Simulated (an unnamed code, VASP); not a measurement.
# CaO: VASP beside the unnamed code

```
Ca O
1.0
     2.79550    0.00000    0.00000
     0.00000    2.79550    0.00000
     0.00000    0.00000    2.90122
Ca O
1 1
Direct
  0.00000 0.00000 0.00000
  0.50000 0.50000 0.50000
```

Change from the starting cell: epitaxial_xy strain -3.7%.

Alike in both runs: task single point; functional PBE; k mesh 8 × 8 × 8; occupations fermi-dirac, width 0.02 eV; no spin polarisation.

|  | VASP | unnamed code |
| --- | --- | --- |
| version | VASP 6.6.1 | unnamed code |
| potentials or method | VASP PAW PBE potentials, release 64 (Ca_sv, O) | plane waves, PAW |
| plane-wave cutoff (eV) | 520 | 420 |
| valence electrons in the cell | 16 | 16 |

```csv
,VASP,unnamed code,unnamed code less VASP
gap on the k mesh at the Fermi level (eV),2.58,2.60,+0.017
pressure (GPa),15.6,14.6,-0.97
"traceless stress, the component that is largest in VASP (GPa)",-10.58,-10.56,+0.014
```

Time and hardware:

- unnamed code: 2.5 s of wall time on 4 threads (processor not recorded), started by `dft run input.yaml --threads 4 --pin off --max-ram 3686MiB --backend cpu --events-out ev --progress --plain --runs-dir out`.

Each time is that of a single run on a host shared with other jobs, which can slow it. A time includes anything else that the run computed. The unnamed code was a development build.
